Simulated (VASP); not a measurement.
Wanted: the native input for a VASP 6.6.1 run.

| Item | Value |
| --- | --- |
| Task | single point |
| Functional | PBE |
| Potentials or basis | VASP PAW PBE potentials, release 64 (Mn_pv) |
| Cutoff | 500 eV |
| k mesh | 16 × 16 × 5 |
| Occupations | fermi-dirac, width 0.05 eV |
| Spin | collinear spin, ferrimagnetic start |
| Starting moments | [0.417, 0.417, -0.361, -0.361] μB |
| Dipole correction | no |
| Further INCAR settings | ALGO = Normal; EDIFF = 1e-06; NBANDS = 38 |

The structure of Mn lies in POSCAR:

```
Mn
1.0
    2.5184850882      0.0000000000      0.0000000000
   -1.2592425441      2.1810720654      0.0000000000
    0.0000000000      0.0000000000      8.1366678689
Mn
4
Direct
    1.0000000000      0.0000000000      0.0000000000
    1.0000000000      0.0000000000      0.5000000000
    0.3333333333      0.6666666667      0.2500000000
    0.6666666667      0.3333333333      0.7500000000
```

This isn't the form of Mn at room conditions, which is a 58-atom cubic cell.

These files were run (other wordings do the same):

INCAR

```
PREC = Accurate
ENCUT = 500
EDIFF = 1E-6
ISMEAR = -1
SIGMA = 0.05
LREAL = False
LASPH = True
NELM = 200
ALGO = Normal
ISIF = 2
LWAVE = False
LCHARG = True
ISPIN = 2
MAGMOM = 0.417 0.417 -0.361 -0.361
LORBIT = 11
LMAXMIX = 4
GGA = PE
LELF = True
LVHAR = True
NBANDS = 38
GGA_COMPAT = False
```

KPOINTS

```
regular mesh
0
Gamma
  16 16 5
```

Potentials or basis: VASP PAW PBE potentials, release 64 (Mn_pv).

Launch:

```console
$ cat potpaw_PBE.64/Mn_pv/POTCAR > POTCAR
$ mpirun -np 1 vasp_std > vasp.out
```

Results of the run:

```
Pressure                                              : -11.2 GPa
Band gap on the k mesh                                : zero (filled and empty bands overlap)
Net moment                                            : 0.00 μB per cell
Valence electrons inside the program's atomic spheres : Mn 11.91, 11.90 (each value once)
```

Caveat: the cell stands under tension.

Run time: 9.9 min on 1 thread of Intel Xeon 8259CL, on a shared host, peak memory 0.3 GiB.
